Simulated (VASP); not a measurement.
Here is a VASP 6.6.1 calculation.

Contents of INCAR:

```
SYSTEM = SrB3Pd2
PREC     = Accurate       ! precision mode
ENCUT    = 500            ! plane-wave cutoff, eV
EDIFF    = 1E-6           ! SCF threshold, eV
ISMEAR   = 0              ! smearing method
SIGMA    = 0.2            ! smearing width, eV
LREAL    = .FALSE.        ! projectors in reciprocal space
LASPH    = .TRUE.         ! aspherical terms in the spheres
NELM     = 120            ! most SCF steps
ALGO     = Normal         ! electronic algorithm
ISIF     = 2              ! what is computed and relaxed
LWAVE    = .FALSE.        ! write WAVECAR
LCHARG   = .FALSE.        ! write CHGCAR
GGA      = PE             ! functional
NBANDS   = 28             ! bands
GGA_COMPAT= .FALSE.
```

Contents of KPOINTS:

```
Automatic mesh
0
G
  4 4 5
  0 0 0
```

File POSCAR:

```
SrB3Pd2
1.0
    5.2551859223      0.0000000000      0.0000000000
   -2.6275929612      4.5511245103      0.0000000000
    0.0000000000      0.0000000000      3.3695669847
Sr B Pd
1 3 2
Direct
    0.0000000000      0.0000000000      0.5000000000
    0.0000000000      0.5000000000      0.0000000000
    0.5000000000      0.5000000000      0.0000000000
    0.5000000000      0.0000000000      0.0000000000
    0.6666666667      0.3333333333      0.5000000000
    0.3333333333      0.6666666667      0.5000000000
```

Potentials or basis: VASP PAW PBE potentials, release 64 (Sr_sv, B, Pd).

Launch:

```sh
$ cat potpaw_PBE.64/Sr_sv/POTCAR potpaw_PBE.64/B/POTCAR potpaw_PBE.64/Pd/POTCAR > POTCAR
$ mpirun -np 1 vasp_std > vasp.out
```

Predict the band gap on the k mesh.

zero (an odd number of electrons rules out a gap without spin polarisation).

What does it give for the pressure?

0.2 GPa.

Stress tensor (GPa, compression positive):
```
 0.59  0.00  0.00
 0.00  0.59  0.00
 0.00  0.00 -0.50
```

Caveat: the k points lie up to 0.37 Å⁻¹ apart, too coarse for converged energies and pressures of a metal; an odd number of electrons without spin polarisation forces a metal; a magnetic or distorted state may lie lower.

The PBE single point behind this (6 atoms in its input) needed 31 s (wall time) on one MPI rank of Intel Xeon 8481C. The host was shared with other jobs.
